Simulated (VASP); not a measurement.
# V (Im-3m) in VASP: single point with PBE

Aim: the single point of V with PBE.

Program: VASP 6.6.1. These are calculated values, not measurements. Logs are shortened: lines on timing, memory, paths and dates and some standing lists are left out, and cuts for length are marked.

## 1. The cell of the first run

Symmetry: Im-3m, No. 229, cubic system. Conventional cell: a = 2.982 Å, b = 2.982 Å, c = 2.982 Å, α = 90.00°, β = 90.00°, γ = 90.00°. V (site symmetry m-3m) has 14 V at 2.58 to 2.98 Å within 3.4 Å.

## 2. Single point, PBE, collinear spin, ferromagnetic start

The input, INCAR:

```
  PREC = Accurate
  ENCUT = 500
  EDIFF = 1E-6
  ISMEAR = 0
  SIGMA = 0.1
  LREAL = F
  LASPH = T
  NELM = 200
  ALGO = Normal
  ISIF = 2
  LWAVE = F
  LCHARG = T
  ISPIN = 2
  MAGMOM = 2
  LORBIT = 11
  LMAXMIX = 4
  GGA = PE
  LELF = T
  LVHAR = T
  NBANDS = 16
  GGA_COMPAT = F
```

The input, KPOINTS:

```
Automatic mesh
0
Gamma
  8 8 8
```

The input, POSCAR:

```
V
1.0
   -1.4911995862      1.4911995862      1.4911995862
    1.4911995862     -1.4911995862      1.4911995862
    1.4911995862      1.4911995862     -1.4911995862
V
1
Direct
    0.0000000000      0.0000000000      0.0000000000
```

Potentials or basis: VASP PAW PBE potentials, release 64 (V_sv).

On the command line:

```
cat potpaw_PBE.64/V_sv/POTCAR > POTCAR
mpirun -np 1 vasp_std > vasp.out
```

OUTCAR:

```text
PREC = Accurate
   ENCUT = 500
   EDIFF = 1E-6
   ISMEAR = 0
   LREAL = F
   LASPH = T
   NELM = 200
   ISIF = 2
   ISPIN = 2
   LORBIT = 11
   GGA = PE

 ion  position               nearest neighbor table
   1  0.000  0.000  0.000-

  LATTYP: Found a body centered cubic cell.
 ALAT       =     2.9823991724

  Lattice vectors:

 A1 = (  -1.4911995862,   1.4911995862,   1.4911995862)
 A2 = (   1.4911995862,  -1.4911995862,   1.4911995862)
 A3 = (   1.4911995862,   1.4911995862,  -1.4911995862)

Analysis of symmetry for initial positions (statically):
=====================================================================
 Subroutine PRICEL returns:
 Original cell was already a primitive cell.

 Routine SETGRP: Setting up the symmetry group for a
 body centered cubic supercell.

 Subroutine GETGRP returns: Found 48 space group operations
 (whereof 48 operations were pure point group operations)
 out of a pool of 48 trial point group operations.

The static configuration has the point symmetry O_h .

Analysis of symmetry for dynamics (positions and initial velocities):
=====================================================================
 Subroutine PRICEL returns:
 Original cell was already a primitive cell.

 Routine SETGRP: Setting up the symmetry group for a
 body centered cubic supercell.

 Subroutine GETGRP returns: Found 48 space group operations
 (whereof 48 operations were pure point group operations)
 out of a pool of 48 trial point group operations.

The dynamic configuration has the point symmetry O_h .

Analysis of structural, dynamic, and magnetic symmetry:
=====================================================================
 Subroutine PRICEL returns:
 Original cell was already a primitive cell.

 Routine SETGRP: Setting up the symmetry group for a
 body centered cubic supercell.

 Subroutine GETGRP returns: Found 48 space group operations
 (whereof 48 operations were pure point group operations)
 out of a pool of 48 trial point group operations.

The overall configuration has the point symmetry O_h .

 Subroutine INISYM returns: Found 48 space group operations
 (whereof 48 operations are pure point group operations),
 and found     1 'primitive' translations

----------------------------------------------------------------------------------------

                                     Primitive cell

  volume of cell :      13.2638

  direct lattice vectors                    reciprocal lattice vectors
    -1.491199586  1.491199586  1.491199586     0.000000000  0.335300522  0.335300522
     1.491199586 -1.491199586  1.491199586     0.335300522  0.000000000  0.335300522
     1.491199586  1.491199586 -1.491199586     0.335300522  0.335300522  0.000000000

  length of vectors
     2.582833448  2.582833448  2.582833448     0.474186546  0.474186546  0.474186546

  position of ions in fractional coordinates (direct lattice)
     0.000000000  0.000000000  0.000000000

  ion indices of the primitive-cell ions
   primitive index   ion index
                 1           1

----------------------------------------------------------------------------------------

 KPOINTS: Automatic mesh

Automatic generation of k-mesh.
 Grid dimensions read from file:
 generate k-points for:    8    8    8

 Generating k-lattice:

  Cartesian coordinates                     Fractional coordinates (reciprocal lattice)
     0.000000000  0.041912565  0.041912565     0.125000000  0.000000000  0.000000000
     0.041912565  0.000000000  0.041912565     0.000000000  0.125000000  0.000000000
     0.041912565  0.041912565  0.000000000     0.000000000  0.000000000  0.125000000

  Length of vectors
     0.059273318  0.059273318  0.059273318

  Shift w.r.t. Gamma in fractional coordinates (k-lattice)
     0.000000000  0.000000000  0.000000000

 Subroutine IBZKPT returns following result:
 ===========================================

 Found     29 irreducible k-points:

 Following reciprocal coordinates:
            Coordinates               Weight
  0.000000  0.000000  0.000000      1.000000
  0.125000  0.000000  0.000000     12.000000
  0.250000  0.000000  0.000000     12.000000
  0.375000  0.000000  0.000000     12.000000
  0.500000  0.000000  0.000000      6.000000
  0.125000  0.125000  0.000000     24.000000
[... 16 lines left out ...]
 -0.250000  0.250000  0.250000      6.000000
 -0.375000  0.375000  0.250000     24.000000
 [... further k-points ...]
   k-points           NKPTS =     29   k-points in BZ     NKDIM =     29   number of bands    NBANDS=     16
   number of dos      NEDOS =    301   number of ions     NIONS =      1
   total plane-waves  NPLWV =   8000
   dimension x,y,z NGX =    20 NGY =   20 NGZ =   20
   dimension x,y,z NGXF=    40 NGYF=   40 NGZF=   40
   ions per type =               1
   NGX,Y,Z   is equivalent  to a cutoff of  12.87, 12.87, 12.87 a.u.
   NGXF,Y,Z  is equivalent  to a cutoff of  25.75, 25.75, 25.75 a.u.
 SYSTEM =  unknown system
   PREC   = accura    normal or accurate (medium, high low for compatibility)
   ISTART =      0    job   : 0-new  1-cont  2-samecut
   ICHARG =      2    charge: 1-file 2-atom 10-const
   ISPIN  =      2    spin polarized calculation?
   LNONCOLLINEAR =      F non collinear calculations
   LSORBIT =      F    spin-orbit coupling
   LASPH  =      T    aspherical Exc in radial PAW
   ENCUT  =  500.0 eV  36.75 Ry    6.06 a.u.   4.71  4.71  4.71*2*pi/ulx,y,z
   NELM   =    200;   NELMIN=  2; NELMDL= -5     # of ELM steps
   EDIFF  = 0.1E-05   stopping-criterion for ELM
   LREAL  =      F    real-space projection
   EDIFFG = 0.1E-04   stopping-criterion for IOM
   NSW    =      0    number of steps for IOM
   IBRION =     -1    ionic relax: 0-MD 1-quasi-New 2-CG
   NFREE  =      0    steps in history (QN), initial steepest desc. (CG)
   ISIF   =      2    stress and relaxation
   ISYM   =      2    0-nonsym 1-usesym 2-fastsym
   POTIM  = 0.5000    time-step for ionic-motion
   TEBEG  =    0.0;   TEEND  =   0.0 temperature during run
   PSTRESS=    0.0 pullay stress
   NELECT =      13.0000    total number of electrons
   NUPDOWN=      -1.0000    fix difference up-down
   EMIN   =  10.00;   EMAX   =-10.00  energy-range for DOS
   EFERMI =   0.00;   METHOD = LEGACY
   ISMEAR =     0;   SIGMA  =   0.10  broadening in eV -4-tet -1-fermi 0-gaus
   EFERMI_NEDOS =   21; number of points for ismear=-14 and -15
   IALGO  =     38    algorithm
   IMIX   =      4    mixing-type and parameters
     AMIX     =   0.40;   BMIX     =  1.00
     AMIX_MAG =   1.60;   BMIX_MAG =  1.00
  volume/ion in A,a.u.               =      13.26        89.51
  Fermi-wavevector in a.u.,A,eV,Ry     =   1.626173  3.073022 35.979788  2.644440
  Thomas-Fermi vector in A             =   2.719176
   LORBIT       =     11    0 simple, 1 ext, 2 COOP (PROOUT), +10 PAW based schemes
   GGA     = PE    functional components
   LHFCALC =     F    Hartree Fock is set to
   AEXX    =    0.0000 exact exchange contribution
   IVDW    =     0    specifies the selected vdW correction
   LEPSILON=     F    determine dielectric tensor
   LRPA    =     F    only Hartree local field effects (RPA)
 spin polarized calculation
 Gauss-broadening in eV      SIGMA  =   0.10
  energy-cutoff  :      500.00
  volume of cell :       13.26
 maximum number of plane-waves:       370
   NGX =  9   NGY =  9   NGZ =  9

 number of electron      12.9999992 magnetization       0.0000150

 Free energy of the ion-electron system (eV)
  ---------------------------------------------------
  ext. energy  EPLUGINS =         0.00000000
  ---------------------------------------------------
  free energy    TOTEN  =        -9.00894239 eV

  energy without entropy =       -8.99971067  energy(sigma->0) =       -9.00432653

 E-fermi :   9.9234     XC(G=0): -12.9821

 val. band max:        9.9025843559   @ k =   0.2500   0.0000   0.0000
 cond. band min:       9.9344026603   @ k =  -0.2500   0.2500   0.1250
 fundamental gap:      0.0318183044
 Fermi energy:         9.9234144930

 spin component 1

 k-point     1 :       0.0000    0.0000    0.0000
  band No.  band energies     occupation
      1     -53.7542      1.00000
      2     -27.0316      1.00000
      3     -27.0316      1.00000
      4     -27.0316      1.00000
      5       3.2822      1.00000
      6      10.3474      0.00000
[... 8 lines left out ...]
     15      37.6944      0.00000
     16      42.0987      0.00000

 k-point     2 :       0.1250    0.0000    0.0000
  band No.  band energies     occupation
      1     -53.7239      1.00000
      2     -27.1760      1.00000
      3     -27.0756      1.00000
      4     -27.0328      1.00000
      5       3.9061      1.00000
      6      10.0860      0.01073
[... 8 lines left out ...]
     15      38.1651      0.00000
     16      38.3928      0.00000

 k-point     3 :       0.2500    0.0000    0.0000
  band No.  band energies     occupation
      1     -53.6498      1.00000
      2     -27.5157      1.00000
      3     -27.1805      1.00000
      4     -27.0355      1.00000
      5       5.4510      1.00000
      6       9.5028      1.00000
[... 8 lines left out ...]
     15      36.7387      0.00000
     16      37.4324      0.00000
[... 362 lines left out ...]
 k-point    23 :      -0.2500    0.2500    0.2500
  band No.  band energies     occupation
      1     -53.5614      1.00000
      2     -27.5351      1.00000
      3     -27.3439      1.00000
      4     -27.3439      1.00000
      5       6.9949      1.00000
      6       9.3349      1.00000
[... 8 lines left out ...]
     15      40.7362      0.00000
     16      40.7362      0.00000

 k-point    24 :      -0.3750    0.3750    0.2500
  band No.  band energies     occupation
      1     -53.4982      1.00000
      2     -27.7290      1.00000
      3     -27.4570      1.00000
      4     -27.3729      1.00000
      5       7.6667      1.00000
      6       8.4041      1.00000
[... 8 lines left out ...]
     15      39.9178      0.00000
     16      39.9536      0.00000

 [... further k-points ...]

 spin component 2

 k-point     1 :       0.0000    0.0000    0.0000
  band No.  band energies     occupation
      1     -53.7543      1.00000
      2     -27.0316      1.00000
      3     -27.0316      1.00000
      4     -27.0316      1.00000
      5       3.2823      1.00000
      6      10.3474      0.00000
[... 8 lines left out ...]
     15      37.6946      0.00000
     16      42.0987      0.00000

 k-point     2 :       0.1250    0.0000    0.0000
  band No.  band energies     occupation
      1     -53.7239      1.00000
      2     -27.1760      1.00000
      3     -27.0757      1.00000
      4     -27.0329      1.00000
      5       3.9062      1.00000
      6      10.0860      0.01075
[... 8 lines left out ...]
     15      38.1652      0.00000
     16      38.3928      0.00000

 k-point     3 :       0.2500    0.0000    0.0000
  band No.  band energies     occupation
      1     -53.6498      1.00000
      2     -27.5157      1.00000
      3     -27.1806      1.00000
      4     -27.0355      1.00000
      5       5.4511      1.00000
      6       9.5028      1.00000
[... 8 lines left out ...]
     15      36.7388      0.00000
     16      37.4326      0.00000
[... 362 lines left out ...]
 k-point    23 :      -0.2500    0.2500    0.2500
  band No.  band energies     occupation
      1     -53.5614      1.00000
      2     -27.5352      1.00000
      3     -27.3439      1.00000
      4     -27.3439      1.00000
      5       6.9950      1.00000
      6       9.3350      1.00000
[... 8 lines left out ...]
     15      40.7363      0.00000
     16      40.7363      0.00000

 k-point    24 :      -0.3750    0.3750    0.2500
  band No.  band energies     occupation
      1     -53.4982      1.00000
      2     -27.7291      1.00000
      3     -27.4570      1.00000
      4     -27.3729      1.00000
      5       7.6668      1.00000
      6       8.4041      1.00000
[... 8 lines left out ...]
     15      39.9179      0.00000
     16      39.9536      0.00000

 [... further k-points ...]

------------------------ aborting loop because EDIFF is reached ----------------------------------------

  FORCE on cell =-STRESS in cart. coord.  units (eV):
  Direction    XX          YY          ZZ          XY          YZ          ZX
  --------------------------------------------------------------------------------------
  -------------------------------------------------------------------------------------
  Total        0.1257068      0.1257068      0.1257068      0.0000000      0.0000000      0.0000000
  in kB       15.1845493     15.1845493     15.1845493      0.0000000      0.0000000      0.0000000
  external PRESSURE =      15.1845493 kB  Pullay stress =       0.0000000 kB

 VOLUME and BASIS-vectors are now :
 -----------------------------------------------------------------------------
  energy-cutoff  :      500.00
  volume of cell :       13.26
      direct lattice vectors                 reciprocal lattice vectors
    -1.491199586  1.491199586  1.491199586     0.000000000  0.335300522  0.335300522
     1.491199586 -1.491199586  1.491199586     0.335300522  0.000000000  0.335300522
     1.491199586  1.491199586 -1.491199586     0.335300522  0.335300522  0.000000000

 POSITION                                       TOTAL-FORCE (eV/Angst)
 -----------------------------------------------------------------------------------
      0.00000      0.00000      0.00000        -0.000000     -0.000000      0.000000
 -----------------------------------------------------------------------------------
    total drift:                                0.000000     -0.000000      0.000000

  FREE ENERGIE OF THE ION-ELECTRON SYSTEM (eV)
  ---------------------------------------------------
  free  energy   TOTEN  =        -9.0089423939 eV

  energy  without entropy=       -8.9997106725  energy(sigma->0) =       -9.00432653

 total charge

# of ion       s       p       d       tot
------------------------------------------
    1        2.346   6.217   3.124  11.688

 magnetization (x)

# of ion       s       p       d       tot
------------------------------------------
    1       -0.000   0.000  -0.000  -0.000
```

Wall time 22 s (1 thread of Intel Xeon 8259CL, shared host); peak memory 0.13 GiB.

What came out:

```yaml
Free_energy: -9.0089 eV
Pressure: 1.5 GPa
Net_moment: 0.00 μB per cell
Valence_electrons_inside_the_program's_atomic_spheres: V 11.69
```

Caveat: the k points lie up to 0.37 Å⁻¹ apart; the moments typed at the start vanished in this run.
